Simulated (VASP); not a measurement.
# GaH6 (Pm-3m) in VASP: relaxation of cell and atoms with PBE

Aim: the relaxation of cell and atoms of GaH6 with PBE.

All numbers are computed with VASP 6.6.1; they aren't measurements. Logs are shortened: lines on timing, memory, paths and dates and some standing lists are left out, and cuts for length are marked.

## Step 1: The cell of the first run

The structure is cubic, space group Pm-3m (No. 221). The conventional cell has a = 4.782 Å, b = 4.782 Å, c = 4.782 Å, α = 90.00°, β = 90.00°, γ = 90.00°. Within 4.5 Å of Ga (site symmetry m-3m) lie 24 H at 3.40 Å. Within 1.0 Å of H (site symmetry 4mm) lie 1 H at 0.75 Å.

The cell was generated, and may not be a known phase.

## Step 2: Relaxation of cell and atoms, PBE

File INCAR:

```
SYSTEM = GaH6
ALGO = Normal ; EDIFF = 1E-7
EDIFFG = -0.01 ; ENCUT = 1230
GGA = PE ; GGA_COMPAT = .FALSE.
IBRION = 2 ; ISIF = 3
ISMEAR = 0 ; LASPH = .TRUE.
LCHARG = .FALSE. ; LREAL = .FALSE.
LWAVE = .FALSE. ; NELM = 120
NELMIN = 4 ; NSW = 100
PREC = Accurate ; SIGMA = 0.1
```

File KPOINTS:

```
k-points
0
G
  8 8 8
  0 0 0
```

File POSCAR:

```
GaH6
1.0
    4.7815297408      0.0000000000      0.0000000000
    0.0000000000      4.7815297408      0.0000000000
    0.0000000000      0.0000000000      4.7815297408
Ga H
1 6
Direct
    0.0000000000      0.0000000000      0.0000000000
    0.5000000000      0.5000000000      0.0786874157
    0.5000000000      0.5000000000      0.9213125843
    0.0786874157      0.5000000000      0.5000000000
    0.9213125843      0.5000000000      0.5000000000
    0.5000000000      0.0786874157      0.5000000000
    0.5000000000      0.9213125843      0.5000000000
```

Potentials or basis: VASP PAW PBE potentials, release 64 (Ga_d, H_h).

On the command line:

```
cat potpaw_PBE.64/Ga_d/POTCAR potpaw_PBE.64/H_h/POTCAR > POTCAR
mpirun -np 1 vasp_std > vasp.out
```

OUTCAR:

```text
SYSTEM = GaH6
   EDIFF = 1E-7
   EDIFFG = -0.01
   ENCUT = 1230
   GGA = PE
   IBRION = 2
   ISIF = 3
   ISMEAR = 0
   LASPH = .TRUE.
   LREAL = .FALSE.
   NELM = 120
   NELMIN = 4
   NSW = 100
   PREC = Accurate

 ion  position               nearest neighbor table
   1  0.000  0.000  0.000-
   2  0.500  0.500  0.079-   3 0.75
   3  0.500  0.500  0.921-   2 0.75
   4  0.079  0.500  0.500-   5 0.75
   5  0.921  0.500  0.500-   4 0.75
   6  0.500  0.079  0.500-   7 0.75
   7  0.500  0.921  0.500-   6 0.75

  LATTYP: Found a simple cubic cell.
 ALAT       =     4.7815297408

  Lattice vectors:

 A1 = (   4.7815297408,   0.0000000000,   0.0000000000)
 A2 = (   0.0000000000,   4.7815297408,   0.0000000000)
 A3 = (   0.0000000000,   0.0000000000,   4.7815297408)

Analysis of symmetry for initial positions (statically):
=====================================================================
 Subroutine PRICEL returns:
 Original cell was already a primitive cell.

 Routine SETGRP: Setting up the symmetry group for a
 simple cubic supercell.

 Subroutine GETGRP returns: Found 48 space group operations
 (whereof 48 operations were pure point group operations)
 out of a pool of 48 trial point group operations.

The static configuration has the point symmetry O_h .

Analysis of symmetry for dynamics (positions and initial velocities):
=====================================================================
 Subroutine PRICEL returns:
 Original cell was already a primitive cell.

 Routine SETGRP: Setting up the symmetry group for a
 simple cubic supercell.

 Subroutine GETGRP returns: Found 48 space group operations
 (whereof 48 operations were pure point group operations)
 out of a pool of 48 trial point group operations.

The dynamic configuration has the point symmetry O_h .

 Subroutine INISYM returns: Found 48 space group operations
 (whereof 48 operations are pure point group operations),
 and found     1 'primitive' translations

----------------------------------------------------------------------------------------

                                     Primitive cell

  volume of cell :     109.3202

  direct lattice vectors                    reciprocal lattice vectors
     4.781529741  0.000000000  0.000000000     0.209138091  0.000000000  0.000000000
     0.000000000  4.781529741  0.000000000     0.000000000  0.209138091  0.000000000
     0.000000000  0.000000000  4.781529741     0.000000000  0.000000000  0.209138091

[... 109 lines left out ...]
   EFERMI_NEDOS =   21; number of points for ismear=-14 and -15
   IALGO  =     38    algorithm
   IMIX   =      4    mixing-type and parameters
     AMIX     =   0.40;   BMIX     =  1.00
     AMIX_MAG =   1.60;   BMIX_MAG =  1.00
  volume/ion in A,a.u.               =      15.62       105.39
  Fermi-wavevector in a.u.,A,eV,Ry     =   0.913606  1.726466 11.356467  0.834677
  Thomas-Fermi vector in A             =   2.038138
   LORBIT       =      0    0 simple, 1 ext, 2 COOP (PROOUT), +10 PAW based schemes
   GGA     = PE    functional components
   LHFCALC =     F    Hartree Fock is set to
   AEXX    =    0.0000 exact exchange contribution
   IVDW    =     0    specifies the selected vdW correction
   LEPSILON=     F    determine dielectric tensor
   LRPA    =     F    only Hartree local field effects (RPA)
 conjugate gradient relaxation of ions
 non-spin polarized calculation
 Gauss-broadening in eV      SIGMA  =   0.10
  energy-cutoff  :     1230.00
  volume of cell :      109.32
 maximum number of plane-waves:     10779
 NGX is ok and might be reduce to    56

--------------------------------------- Ionic step        1  -------------------------------------------

 number of electron      19.0000004 magnetization

 Free energy of the ion-electron system (eV)
  ---------------------------------------------------
  ext. energy  EPLUGINS =         0.00000000
  ---------------------------------------------------
  free energy    TOTEN  =       -20.80262446 eV

  energy without entropy =      -20.78462055  energy(sigma->0) =      -20.79362250

------------------------ aborting loop because EDIFF is reached ----------------------------------------

  FORCE on cell =-STRESS in cart. coord.  units (eV):
  Direction    XX          YY          ZZ          XY          YZ          ZX
  --------------------------------------------------------------------------------------
  -------------------------------------------------------------------------------------
  Total        0.0062210      0.0062210      0.0062210      0.0000000     -0.0000000     -0.0000000
  in kB        0.0911737      0.0911737      0.0911737      0.0000000     -0.0000000     -0.0000000
  external PRESSURE =       0.0911737 kB  Pullay stress =       0.0000000 kB
[... 69 lines left out ...]
--------------------------------------- Ionic step        3  -------------------------------------------

 number of electron      19.0000004 magnetization

 Free energy of the ion-electron system (eV)
  ---------------------------------------------------
  ext. energy  EPLUGINS =         0.00000000
  ---------------------------------------------------
  free energy    TOTEN  =       -20.80263875 eV

  energy without entropy =      -20.78463382  energy(sigma->0) =      -20.79363628

 E-fermi :   0.2583     XC(G=0):  -6.3242

 val. band max:        0.2579403273   @ k =   0.5000   0.3750   0.1250
 cond. band min:       0.2594459796   @ k =   0.3750   0.2500   0.2500
 fundamental gap:      0.0015056523
 Fermi energy:         0.2582634981

 k-point     1 :       0.0000    0.0000    0.0000
  band No.  band energies     occupation
      1     -16.0055      2.00000
      2     -16.0055      2.00000
      3     -16.0037      2.00000
      4     -16.0037      2.00000
      5     -16.0037      2.00000
      6      -9.2008      2.00000
      7      -7.4712      2.00000
      8      -7.4712      2.00000
      9      -5.2780      2.00000
     10       0.7358      0.00000
     11       0.7358      0.00000
     12       0.7358      0.00000
     13       5.0575      0.00000
[... 354 lines left out ...]
  band No.  band energies     occupation
      1     -16.0055      2.00000
      2     -16.0046      2.00000
      3     -16.0044      2.00000
      4     -16.0036      2.00000
      5     -16.0015      2.00000
      6      -8.1408      2.00000
      7      -7.9857      2.00000
      8      -7.7603      2.00000
      9      -5.7322      2.00000
     10       0.2579      1.00365
     11       0.2912      0.64138
     12       1.3082      0.00000
     13       1.6468      0.00000

 [... further k-points ...]
[... 5 lines left out ...]
  --------------------------------------------------------------------------------------
  -------------------------------------------------------------------------------------
  Total        0.0232039      0.0232039      0.0232039      0.0000000     -0.0000000      0.0000000
  in kB        0.3400584      0.3400584      0.3400584      0.0000000     -0.0000000      0.0000000
  external PRESSURE =       0.3400584 kB  Pullay stress =       0.0000000 kB
[... 22 lines left out ...]
  FREE ENERGIE OF THE ION-ELECTRON SYSTEM (eV)
  ---------------------------------------------------
  free  energy   TOTEN  =       -20.8026387458 eV

  energy  without entropy=      -20.7846338228  energy(sigma->0) =      -20.79363628

 reached required accuracy - stopping structural energy minimisation
```

Run time: 2.8 min. Hardware: 1 thread of Intel Xeon 6975P-C (Granite Rapids), shared host; peak memory 0.56 GiB.

Results:

```yaml
Free_energy: -20.8026 eV
Energy_gained_by_relaxing: 0.0 meV/atom
Ionic_steps: 3
Pressure_after_relaxing: 0.0 GPa
Band_gap_on_the_k_mesh: zero (an odd number of electrons rules out a gap without spin polarisation)
```

Final structure:
```yaml
crystal:
  lattice:
    - [4.78160, 0.00000, 0.00000]
    - [0.00000, 4.78160, 0.00000]
    - [0.00000, 0.00000, 4.78160]
  atoms:
    - { symbol: Ga, position: [0.00000, 0.00000, 0.00000] }
    - { symbol: H, position: [0.50000, 0.50000, 0.07863] }
    - { symbol: H, position: [0.50000, 0.50000, 0.92137] }
    - { symbol: H, position: [0.07863, 0.50000, 0.50000] }
    - { symbol: H, position: [0.92137, 0.50000, 0.50000] }
    - { symbol: H, position: [0.50000, 0.07863, 0.50000] }
    - { symbol: H, position: [0.50000, 0.92137, 0.50000] }
```

Caveat: an odd number of electrons without spin polarisation forces a metal; a magnetic or distorted state may lie lower.
